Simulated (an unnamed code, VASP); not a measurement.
# ReAgSeCl2 in VASP and in the unnamed code

Contents of INCAR:

```
SYSTEM = ReAgSeCl2
PREC = Accurate
ENCUT = 600
EDIFF = 1E-6
ISMEAR = 0
SIGMA = 0.1186
LREAL = .False.
LASPH = .True.
NELM = 120
ALGO = Normal
ISIF = 2
LWAVE = .False.
LCHARG = .True.
GGA = RE
LELF = .True.
LVHAR = .True.
NBANDS = 49
GGA_COMPAT = .False.
```

The input KPOINTS:

```
Automatic mesh
0
Gamma
  5 5 2
  0 0 0
```

Contents of POSCAR:

```
ReAgSeCl2
1.0
    3.7803830000      0.0000000000      0.0000000000
    1.8901920000     -6.5268970000      0.0000000000
    0.0000000000      0.0000000000     -8.4004290000
Cl Re Ag Se
4 2 2 2
Direct
    0.3437800000      0.3124400000      0.4378500000
    0.6562200000      0.6875600000      0.9378500000
    0.6562200000      0.6875600000      0.5621500000
    0.3437800000      0.3124400000      0.0621500000
    0.2915200000      0.4169600000      0.7500000000
    0.7084800000      0.5830400000      0.2500000000
    0.0000000000      0.0000000000      0.5000000000
    0.0000000000      0.0000000000      0.0000000000
    0.9190300000      0.1619400000      0.7500000000
    0.0809700000      0.8380600000      0.2500000000
```

Input for the unnamed code:

```yaml
crystal:
  lattice:
    - [3.780383, 0.0, 0.0]
    - [1.890192, -6.526897, 0.0]
    - [0.0, 0.0, -8.400429]
  atoms:
    - { symbol: Cl, position: [0.34378, 0.31244, 0.43785] }
    - { symbol: Cl, position: [0.65622, 0.68756, 0.93785] }
    - { symbol: Cl, position: [0.65622, 0.68756, 0.56215] }
    - { symbol: Cl, position: [0.34378, 0.31244, 0.06215] }
    - { symbol: Re, position: [0.29152, 0.41696, 0.75] }
    - { symbol: Re, position: [0.70848, 0.58304, 0.25] }
    - { symbol: Ag, position: [0.0, 0.0, 0.5] }
    - { symbol: Ag, position: [0.0, 0.0, 0.0] }
    - { symbol: Se, position: [0.91903, 0.16194, 0.75] }
    - { symbol: Se, position: [0.08097, 0.83806, 0.25] }
  symmetry: { tolerance: 0.0003 }
kpoints:
  mp_grid: { grid: [5, 5, 2], shift: [0, 0, 0] }
magnetization:
  spin_polarized: false
scf:
  occupations: { method: gaussian, width: 0.1186 }
hamiltonian:
  pseudopotentials: { kind: paw }
  xc: revpbe
basis:
  ecutwfc: 420
output:
  forces: true
  stress: true
  eigenvalues: true
  write_density: true
  write_potential: true
  elf: true
  volumetric_format: npy
accuracy: high
```

Alike in both runs: task single point; functional revPBE; k mesh 5 × 5 × 2; occupations gaussian, width 0.1186 eV; no spin polarisation.

|  | VASP | unnamed code |
| --- | --- | --- |
| version | VASP 6.6.1 | unnamed code |
| potentials or method | VASP PAW PBE potentials, release 64 (Cl, Re, Ag, Se) | PAW plane waves |
| plane-wave cutoff (eV) | 600 | 420 |
| valence electrons in the cell | 76 | 128 |

The unnamed code gave:

| Item | Value |
| --- | --- |
| gap on the k mesh at the Fermi level (eV) | none |
| pressure (GPa) | 2.4 |
| traceless stress, the component that is largest in VASP (GPa) | -3.51 |
| rms of the force components (eV/Å) | 1.051 |

Estimate VASP's values.

gap on the k mesh at the Fermi level (eV): none; pressure (GPa): 2.3; traceless stress, the component that is largest in VASP (GPa): -3.53; rms of the force components (eV/Å): 1.044.

VASP's potentials were made for PBE, not for revPBE. Atom by atom the forces differ by 0.008 eV/Å (rms over components). A gap of «none» marks a metal or a gap that the smearing closes. VASP's potentials hold 76 valence electrons a cell and the unnamed code's 128, so a difference there can come from the potentials and not from the codes.

The k mesh is coarse, so the values compare programs but aren't converged. Spin-orbit coupling is off throughout.

Run times:

- unnamed code: 20 s of wall time on 1 thread of an Intel Xeon Platinum 8375C (Ice Lake), started by `dft run input.yaml --threads 1 --pin off --max-ram 2560MiB --backend cpu --events-out ev --progress --plain --runs-dir out`.

Each time is that of a single run on a host shared with other jobs, which can slow it. A run may also have computed things that aren't shown. The unnamed code was a development build.
